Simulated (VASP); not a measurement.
# Si (Fd-3m) in VASP: a series of runs

Runs on Si. Level: PBE. Tasks: single point.

Program: VASP 6.6.1. These are calculated values, not measurements. Logs are shortened: lines on timing, memory, paths and dates and some standing lists are left out, and cuts for length are marked.

**1. The cell of the first run**

It takes space group Fd-3m (No. 227, cubic). Conventional cell: a = 5.470 Å, b = 5.470 Å, c = 5.470 Å, α = 90.00°, β = 90.00°, γ = 90.00°. Si (site symmetry -43m) has 4 Si at 2.37 Å within 3.1 Å.

**2. Single point, PBE**

The input, INCAR:

```
ALGO = Normal
EDIFF = 1E-6
ENCUT = 500
GGA = PE
GGA_COMPAT = F
ISIF = 2
ISMEAR = 0
LASPH = T
LCHARG = F
LREAL = F
LWAVE = F
NBANDS = 11
NELM = 120
PREC = Accurate
SIGMA = 0.02
```

The input, KPOINTS:

```
k-points
0
Gamma
  12 12 12
```

The input, POSCAR:

```
Si
1.0
    0.0000000000      2.7351117776      2.7351117776
    2.7351117776      0.0000000000      2.7351117776
    2.7351117776      2.7351117776      0.0000000000
Si
2
Direct
    0.7500000000      0.7500000000      0.7500000000
    0.5000000000      0.5000000000      0.5000000000
```

Potentials or basis: VASP PAW PBE potentials, release 64 (Si).

Command:

```bash
$ cat potpaw_PBE.64/Si/POTCAR > POTCAR
$ mpirun -np 1 vasp_std > vasp.out
```

OUTCAR:

```text
EDIFF = 1E-6
   ENCUT = 500
   GGA = PE
   ISIF = 2
   ISMEAR = 0
   LASPH = T
   LREAL = F
   NELM = 120
   PREC = Accurate

 ion  position               nearest neighbor table
   1  0.750  0.750  0.750-   2 2.37   2 2.37   2 2.37   2 2.37
   2  0.500  0.500  0.500-   1 2.37   1 2.37   1 2.37   1 2.37

  LATTYP: Found a face centered cubic cell.
 ALAT       =     5.4702235552

  Lattice vectors:

 A1 = (   0.0000000000,   2.7351117776,   2.7351117776)
 A2 = (   2.7351117776,   0.0000000000,   2.7351117776)
 A3 = (   2.7351117776,   2.7351117776,   0.0000000000)

Analysis of symmetry for initial positions (statically):
=====================================================================
 Subroutine PRICEL returns:
 Original cell was already a primitive cell.

 Routine SETGRP: Setting up the symmetry group for a
 face centered cubic supercell.

 Subroutine GETGRP returns: Found 48 space group operations
 (whereof 24 operations were pure point group operations)
 out of a pool of 48 trial point group operations.

The static configuration has the point symmetry T_d .
 The point group associated with its full space group is O_h .

Analysis of symmetry for dynamics (positions and initial velocities):
=====================================================================
 Subroutine PRICEL returns:
 Original cell was already a primitive cell.

 Routine SETGRP: Setting up the symmetry group for a
 face centered cubic supercell.

 Subroutine GETGRP returns: Found 48 space group operations
 (whereof 24 operations were pure point group operations)
 out of a pool of 48 trial point group operations.

The dynamic configuration has the point symmetry T_d .
 The point group associated with its full space group is O_h .

 Subroutine INISYM returns: Found 48 space group operations
 (whereof 24 operations are pure point group operations),
 and found     1 'primitive' translations

----------------------------------------------------------------------------------------

                                     Primitive cell

  volume of cell :      40.9218

  direct lattice vectors                    reciprocal lattice vectors
     0.000000000  2.735111778  2.735111778    -0.182807885  0.182807885  0.182807885
     2.735111778  0.000000000  2.735111778     0.182807885 -0.182807885  0.182807885
     2.735111778  2.735111778  0.000000000     0.182807885  0.182807885 -0.182807885

  length of vectors
     3.868032170  3.868032170  3.868032170     0.316632545  0.316632545  0.316632545

  position of ions in fractional coordinates (direct lattice)
     0.750000000  0.750000000  0.750000000
     0.500000000  0.500000000  0.500000000

  ion indices of the primitive-cell ions
   primitive index   ion index
                 1           1
                 2           2

----------------------------------------------------------------------------------------

 KPOINTS: k-points

Automatic generation of k-mesh.
 Grid dimensions read from file:
 generate k-points for:   12   12   12

 Generating k-lattice:

  Cartesian coordinates                     Fractional coordinates (reciprocal lattice)
    -0.015233990  0.015233990  0.015233990     0.083333333  0.000000000  0.000000000
     0.015233990 -0.015233990  0.015233990     0.000000000  0.083333333  0.000000000
     0.015233990  0.015233990 -0.015233990     0.000000000  0.000000000  0.083333333

  Length of vectors
     0.026386045  0.026386045  0.026386045

  Shift w.r.t. Gamma in fractional coordinates (k-lattice)
     0.000000000  0.000000000  0.000000000

 Subroutine IBZKPT returns following result:
 ===========================================

 Found     72 irreducible k-points:

 Following reciprocal coordinates:
            Coordinates               Weight
  0.000000  0.000000  0.000000      1.000000
  0.083333  0.000000  0.000000      8.000000
  0.166667  0.000000  0.000000      8.000000
  0.250000  0.000000  0.000000      8.000000
  0.333333  0.000000  0.000000      8.000000
  0.416667  0.000000  0.000000      8.000000
[... 16 lines left out ...]
  0.500000  0.166667  0.000000     24.000000
 -0.416667  0.166667  0.000000     24.000000
 [... further k-points ...]
   k-points           NKPTS =     72   k-points in BZ     NKDIM =     72   number of bands    NBANDS=     11
   number of dos      NEDOS =    301   number of ions     NIONS =      2
   total plane-waves  NPLWV =  21952
   dimension x,y,z NGX =    28 NGY =   28 NGZ =   28
   dimension x,y,z NGXF=    56 NGYF=   56 NGZF=   56
   ions per type =               2
   NGX,Y,Z   is equivalent  to a cutoff of  12.03, 12.03, 12.03 a.u.
   NGXF,Y,Z  is equivalent  to a cutoff of  24.07, 24.07, 24.07 a.u.
 SYSTEM =  unknown system
   PREC   = accura    normal or accurate (medium, high low for compatibility)
   ISTART =      0    job   : 0-new  1-cont  2-samecut
   ICHARG =      2    charge: 1-file 2-atom 10-const
   ISPIN  =      1    spin polarized calculation?
   LNONCOLLINEAR =      F non collinear calculations
   LSORBIT =      F    spin-orbit coupling
   LASPH  =      T    aspherical Exc in radial PAW
   ENCUT  =  500.0 eV  36.75 Ry    6.06 a.u.   7.05  7.05  7.05*2*pi/ulx,y,z
   NELM   =    120;   NELMIN=  2; NELMDL= -5     # of ELM steps
   EDIFF  = 0.1E-05   stopping-criterion for ELM
   LREAL  =      F    real-space projection
   EDIFFG = 0.1E-04   stopping-criterion for IOM
   NSW    =      0    number of steps for IOM
   IBRION =     -1    ionic relax: 0-MD 1-quasi-New 2-CG
   NFREE  =      0    steps in history (QN), initial steepest desc. (CG)
   ISIF   =      2    stress and relaxation
   ISYM   =      2    0-nonsym 1-usesym 2-fastsym
   POTIM  = 0.5000    time-step for ionic-motion
   TEBEG  =    0.0;   TEEND  =   0.0 temperature during run
   PSTRESS=    0.0 pullay stress
   NELECT =       8.0000    total number of electrons
   NUPDOWN=      -1.0000    fix difference up-down
   EMIN   =  10.00;   EMAX   =-10.00  energy-range for DOS
   EFERMI =   0.00;   METHOD = LEGACY
   ISMEAR =     0;   SIGMA  =   0.02  broadening in eV -4-tet -1-fermi 0-gaus
   EFERMI_NEDOS =   21; number of points for ismear=-14 and -15
   IALGO  =     38    algorithm
   IMIX   =      4    mixing-type and parameters
     AMIX     =   0.40;   BMIX     =  1.00
     AMIX_MAG =   1.60;   BMIX_MAG =  1.00
  volume/ion in A,a.u.               =      20.46       138.08
  Fermi-wavevector in a.u.,A,eV,Ry     =   0.950137  1.795499 12.282810  0.902761
  Thomas-Fermi vector in A             =   2.078486
   LORBIT       =      0    0 simple, 1 ext, 2 COOP (PROOUT), +10 PAW based schemes
   GGA     = PE    functional components
   LHFCALC =     F    Hartree Fock is set to
   AEXX    =    0.0000 exact exchange contribution
   IVDW    =     0    specifies the selected vdW correction
   LEPSILON=     F    determine dielectric tensor
   LRPA    =     F    only Hartree local field effects (RPA)
 non-spin polarized calculation
 Gauss-broadening in eV      SIGMA  =   0.02
  energy-cutoff  :      500.00
  volume of cell :       40.92
 maximum number of plane-waves:      1056
   NGX = 15   NGY = 15   NGZ = 15

 number of electron       8.0000000 magnetization

 Free energy of the ion-electron system (eV)
  ---------------------------------------------------
  ext. energy  EPLUGINS =         0.00000000
  ---------------------------------------------------
  free energy    TOTEN  =       -10.84975719 eV

  energy without entropy =      -10.84975719  energy(sigma->0) =      -10.84975719

 E-fermi :   5.6865     XC(G=0):  -9.3244

 val. band max:        5.6075236374   @ k =   0.0000   0.0000   0.0000
 cond. band min:       6.2192463532   @ k =   0.4167   0.4167   0.0000
 fundamental gap:      0.6117227158
 Fermi energy:         5.6864759170

 k-point     1 :       0.0000    0.0000    0.0000
  band No.  band energies     occupation
      1      -6.2015      2.00000
      2       5.6075      2.00000
      3       5.6075      2.00000
      4       5.6075      2.00000
      5       8.1643      0.00000
      6       8.1643      0.00000
      7       8.1643      0.00000
      8       8.7320      0.00000
      9      13.3165      0.00000
     10      13.3165      0.00000
     11      13.4815      0.00000

 k-point     2 :       0.0833    0.0000    0.0000
  band No.  band energies     occupation
      1      -6.1122      2.00000
      2       4.7499      2.00000
      3       5.4674      2.00000
      4       5.4674      2.00000
      5       8.1701      0.00000
      6       8.3708      0.00000
      7       8.3708      0.00000
      8       9.4366      0.00000
      9      13.0528      0.00000
     10      13.0528      0.00000
     11      13.8604      0.00000

 k-point     3 :       0.1667    0.0000    0.0000
  band No.  band energies     occupation
      1      -5.8471      2.00000
      2       3.2451      2.00000
      3       5.1672      2.00000
      4       5.1672      2.00000
      5       7.8907      0.00000
      6       8.7992      0.00000
      7       8.7992      0.00000
      8      10.8790      0.00000
      9      12.6929      0.00000
     10      12.6929      0.00000
     11      14.6047      0.00000
[... 267 lines left out ...]
 k-point    23 :       0.5000    0.1667    0.0000
  band No.  band energies     occupation
      1      -3.7653      2.00000
      2      -0.9132      2.00000
      3       2.8780      2.00000
      4       3.8684      2.00000
      5       7.6473      0.00000
      6       9.6670      0.00000
      7      10.2116      0.00000
      8      11.9702      0.00000
      9      14.9543      0.00000
     10      16.0105      0.00000
     11      17.2540      0.00000

 k-point    24 :      -0.4167    0.1667    0.0000
  band No.  band energies     occupation
      1      -3.6549      2.00000
      2      -1.0679      2.00000
      3       2.6700      2.00000
      4       4.0475      2.00000
      5       7.7823      0.00000
      6       9.6269      0.00000
      7       9.9898      0.00000
      8      13.5013      0.00000
      9      14.0664      0.00000
     10      14.3403      0.00000
     11      16.6728      0.00000

 [... further k-points ...]

------------------------ aborting loop because EDIFF is reached ----------------------------------------

  FORCE on cell =-STRESS in cart. coord.  units (eV):
  Direction    XX          YY          ZZ          XY          YZ          ZX
  --------------------------------------------------------------------------------------
  -------------------------------------------------------------------------------------
  Total       -0.0193998     -0.0193998     -0.0193998     -0.0000000      0.0000000      0.0000000
  in kB       -0.7595428     -0.7595428     -0.7595428     -0.0000000      0.0000000      0.0000000
  external PRESSURE =      -0.7595428 kB  Pullay stress =       0.0000000 kB

 VOLUME and BASIS-vectors are now :
 -----------------------------------------------------------------------------
  energy-cutoff  :      500.00
  volume of cell :       40.92
      direct lattice vectors                 reciprocal lattice vectors
     0.000000000  2.735111778  2.735111778    -0.182807885  0.182807885  0.182807885
     2.735111778  0.000000000  2.735111778     0.182807885 -0.182807885  0.182807885
     2.735111778  2.735111778  0.000000000     0.182807885  0.182807885 -0.182807885

 POSITION                                       TOTAL-FORCE (eV/Angst)
 -----------------------------------------------------------------------------------
      4.10267      4.10267      4.10267         0.000000      0.000000      0.000000
      2.73511      2.73511      2.73511        -0.000000     -0.000000     -0.000000
 -----------------------------------------------------------------------------------
    total drift:                                0.000000      0.000000     -0.000000

  FREE ENERGIE OF THE ION-ELECTRON SYSTEM (eV)
  ---------------------------------------------------
  free  energy   TOTEN  =       -10.8497571903 eV

  energy  without entropy=      -10.8497571903  energy(sigma->0) =      -10.84975719
```

It took 20 s on 1 thread of Intel Xeon 8481C, shared host; peak memory 0.16 GiB.

What came out:

```yaml
Free_energy: -10.8498 eV
Pressure: -0.1 GPa
Band_gap_on_the_k_mesh: 0.61 eV (least direct gap 2.56 eV)
```

A k mesh can miss the band edges.

**3. Single point, PBE (22.30 Å³/atom)**

This run uses another cell than the first one, of 22.30 Å³/atom.

The input, INCAR:

```
PREC = Accurate ; ENCUT = 500
EDIFF = 1E-6 ; ISMEAR = 0
SIGMA = 0.02 ; LREAL = F
LASPH = T ; NELM = 120
ALGO = Normal ; ISIF = 2
LWAVE = F ; LCHARG = F
GGA = PE ; NBANDS = 11
GGA_COMPAT = F
```

The input, KPOINTS:

```
regular mesh
0
Gamma
  12 12 12
```

The input, POSCAR:

```
Si
1.0
    0.0000000000      2.8148196811      2.8148196811
    2.8148196811      0.0000000000      2.8148196811
    2.8148196811      2.8148196811      0.0000000000
Si
2
Direct
    0.7500000000      0.7500000000      0.7500000000
    0.5000000000      0.5000000000      0.5000000000
```

Potentials or basis: VASP PAW PBE potentials, release 64 (Si).

Command:

```bash
$ cat potpaw_PBE.64/Si/POTCAR > POTCAR
$ mpirun -np 1 vasp_std > vasp.out
```

It took 27 s on 1 thread of Intel Xeon (Emerald Rapids), shared host; peak memory 0.17 GiB.

The run converged. Its results:

| Property | Result |
| --- | --- |
| Free energy | -10.7696 eV |
| Pressure | -6.4 GPa |
| Band gap on the k mesh | 0.75 eV (least direct gap 2.18 eV) |

Levels at points of the mesh, in eV from the valence-band top:
```tsv
k point	band 2	band 3	band 4	band 5	band 6	band 7
(0.00, 0.00, 0.00)	0.00	0.00	0.00	2.18	2.51	2.51
(0.50, 0.00, 0.00)	-6.50	-1.10	-1.10	1.16	3.37	3.37
(0.50, 0.50, 0.00)	-7.49	-2.57	-2.57	0.90	0.90	9.21
```

Caveat: the cell stands under tension.

**4. Single point, PBE (19.85 Å³/atom)**

This run uses another cell than the first one, of 19.85 Å³/atom.

The input, INCAR:

```
SYSTEM = Si
PREC = Accurate
ENCUT = 500
EDIFF = 1E-6
ISMEAR = 0
SIGMA = 0.02
LREAL = .False.
LASPH = .True.
NELM = 120
ALGO = Normal
ISIF = 2
LWAVE = .False.
LCHARG = .False.
GGA = PE
NBANDS = 11
GGA_COMPAT = .False.
```

The input, KPOINTS:

```
regular mesh
0
Gamma
  12 12 12
  0 0 0
```

The input, POSCAR:

```
Si
1.0
    0.0000000000      2.7074824969      2.7074824969
    2.7074824969      0.0000000000      2.7074824969
    2.7074824969      2.7074824969      0.0000000000
Si
2
Direct
    0.7500000000      0.7500000000      0.7500000000
    0.5000000000      0.5000000000      0.5000000000
```

Potentials or basis: VASP PAW PBE potentials, release 64 (Si).

Command:

```bash
$ cat potpaw_PBE.64/Si/POTCAR > POTCAR
$ mpirun -np 1 vasp_std > vasp.out
```

OUTCAR:

```text
SYSTEM = Si
   PREC = Accurate
   ENCUT = 500
   EDIFF = 1E-6
   ISMEAR = 0
   LREAL = .False.
   LASPH = .True.
   NELM = 120
   ISIF = 2
   GGA = PE

 ion  position               nearest neighbor table
   1  0.750  0.750  0.750-   2 2.34   2 2.34   2 2.34   2 2.34
   2  0.500  0.500  0.500-   1 2.34   1 2.34   1 2.34   1 2.34

  LATTYP: Found a face centered cubic cell.
 ALAT       =     5.4149649938

  Lattice vectors:

 A1 = (   0.0000000000,   2.7074824969,   2.7074824969)
[... 523 lines left out ...]

------------------------ aborting loop because EDIFF is reached ----------------------------------------

  FORCE on cell =-STRESS in cart. coord.  units (eV):
  Direction    XX          YY          ZZ          XY          YZ          ZX
  --------------------------------------------------------------------------------------
  -------------------------------------------------------------------------------------
  Total        0.6951673      0.6951673      0.6951673      0.0000000     -0.0000000      0.0000000
  in kB       28.0590505     28.0590505     28.0590505      0.0000000     -0.0000000      0.0000000
  external PRESSURE =      28.0590505 kB  Pullay stress =       0.0000000 kB

 VOLUME and BASIS-vectors are now :
 -----------------------------------------------------------------------------
  energy-cutoff  :      500.00
  volume of cell :       39.69
      direct lattice vectors                 reciprocal lattice vectors
     0.000000000  2.707482497  2.707482497    -0.184673401  0.184673401  0.184673401
     2.707482497  0.000000000  2.707482497     0.184673401 -0.184673401  0.184673401
     2.707482497  2.707482497  0.000000000     0.184673401  0.184673401 -0.184673401

 POSITION                                       TOTAL-FORCE (eV/Angst)
 -----------------------------------------------------------------------------------
      4.06122      4.06122      4.06122        -0.000000     -0.000000     -0.000000
      2.70748      2.70748      2.70748         0.000000      0.000000      0.000000
 -----------------------------------------------------------------------------------
    total drift:                                0.000000      0.000000     -0.000000

  FREE ENERGIE OF THE ION-ELECTRON SYSTEM (eV)
  ---------------------------------------------------
  free  energy   TOTEN  =       -10.8395571528 eV

  energy  without entropy=      -10.8395571528  energy(sigma->0) =      -10.83955715
```

OSZICAR:

```text
N       E                     dE             d eps       ncg     rms          rms(c)
DAV:   1     0.876842419815E+01    0.87684E+01   -0.31430E+03  1584   0.566E+02
DAV:   2    -0.104483301471E+02   -0.19217E+02   -0.18342E+02  2182   0.871E+01
DAV:   3    -0.110200582321E+02   -0.57173E+00   -0.57011E+00  1985   0.132E+01
DAV:   4    -0.110247253679E+02   -0.46671E-02   -0.46664E-02  1901   0.153E+00
DAV:   5    -0.110247701640E+02   -0.44796E-04   -0.44795E-04  2031   0.138E-01    0.494E+00
DAV:   6    -0.108962955299E+02    0.12847E+00   -0.73876E-02  1770   0.112E+00    0.301E+00
DAV:   7    -0.108380881889E+02    0.58207E-01   -0.14103E-01  1808   0.165E+00    0.192E-01
DAV:   8    -0.108393307932E+02   -0.12426E-02   -0.61366E-03  1817   0.423E-01    0.818E-02
DAV:   9    -0.108395311770E+02   -0.20038E-03   -0.19006E-04  1965   0.850E-02    0.605E-02
DAV:  10    -0.108395566610E+02   -0.25484E-04   -0.22091E-05  1900   0.271E-02    0.610E-03
DAV:  11    -0.108395571528E+02   -0.49177E-06   -0.20437E-06  1905   0.744E-03
   1 F= -.10839557E+02 E0= -.10839557E+02  d E =-.592224E-27
```

Run time: 22 s. Hardware: 1 thread of Intel Xeon (Emerald Rapids), shared host; peak memory 0.16 GiB.

Results:

* Free energy: -10.8396 eV
* Pressure: 2.8 GPa
* Band gap on the k mesh: 0.56 eV (least direct gap 2.57 eV)

**5. Single point, PBE (21.69 Å³/atom)**

This run uses another cell than the first one, of 21.69 Å³/atom.

The input, INCAR:

```
PREC     = Accurate       # precision mode
ENCUT    = 500            # plane-wave cutoff, eV
EDIFF    = 1E-6           # SCF threshold, eV
ISMEAR   = 0              # smearing method
SIGMA    = 0.02           # smearing width, eV
LREAL    = False          # projectors in reciprocal space
LASPH    = True           # aspherical terms in the spheres
NELM     = 120            # most SCF steps
ALGO     = Normal         # electronic algorithm
ISIF     = 2              # what is computed and relaxed
LWAVE    = False          # write WAVECAR
LCHARG   = False          # write CHGCAR
GGA      = PE             # functional
NBANDS   = 11             # bands
GGA_COMPAT= False
```

The input, KPOINTS:

```
regular mesh
0
Gamma
  12 12 12
```

The input, POSCAR:

```
Si
1.0
    0.0000000000      2.7887550392      2.7887550392
    2.7887550392      0.0000000000      2.7887550392
    2.7887550392      2.7887550392      0.0000000000
Si
2
Direct
    0.7500000000      0.7500000000      0.7500000000
    0.5000000000      0.5000000000      0.5000000000
```

Command:

```bash
$ cat potpaw_PBE.64/Si/POTCAR > POTCAR
$ mpirun -np 1 vasp_std > vasp.out
```

Wall time 29 s (1 thread of Intel Xeon 8481C, shared host); peak memory 0.17 GiB.

The run converged. Its results:

| Item | Value |
| --- | --- |
| Free energy | -10.8120 eV |
| Pressure | -4.6 GPa |
| Band gap on the k mesh | 0.71 eV (least direct gap 2.39 eV) |

Levels at points of the mesh, in eV from the valence-band top:
```tsv
k point	band 2	band 3	band 4	band 5	band 6	band 7
(0.00, 0.00, 0.00)	0.00	0.00	0.00	2.48	2.53	2.53
(0.50, 0.00, 0.00)	-6.61	-1.13	-1.13	1.26	3.37	3.37
(0.50, 0.50, 0.00)	-7.57	-2.64	-2.64	0.86	0.86	9.44
```

Caveat: the cell stands under tension. A k mesh can miss the band edges.

**6. Overview**

| cell | gap on the mesh (eV) | pressure (GPa) |
| --- | --- | --- |
| a = 3.868 Å, angles 60.0°, 2 atoms | 0.61 | -0.1 |
| a = 3.981 Å, angles 60.0°, 2 atoms | 0.75 | -6.4 |
| a = 3.829 Å, angles 60.0°, 2 atoms | 0.56 | 2.8 |
| a = 3.944 Å, angles 60.0°, 2 atoms | 0.71 | -4.6 |

Alike in all rows: task single point; level PBE; potentials or basis VASP PAW PBE potentials, release 64 (Si); no spin polarisation; k mesh 12 × 12 × 12; cutoff (eV) 500; smearing gaussian 0.02 eV.

Caveats: the cell stands under tension (at least some runs).

Absolute energies hang on the potentials; compare differences alone.
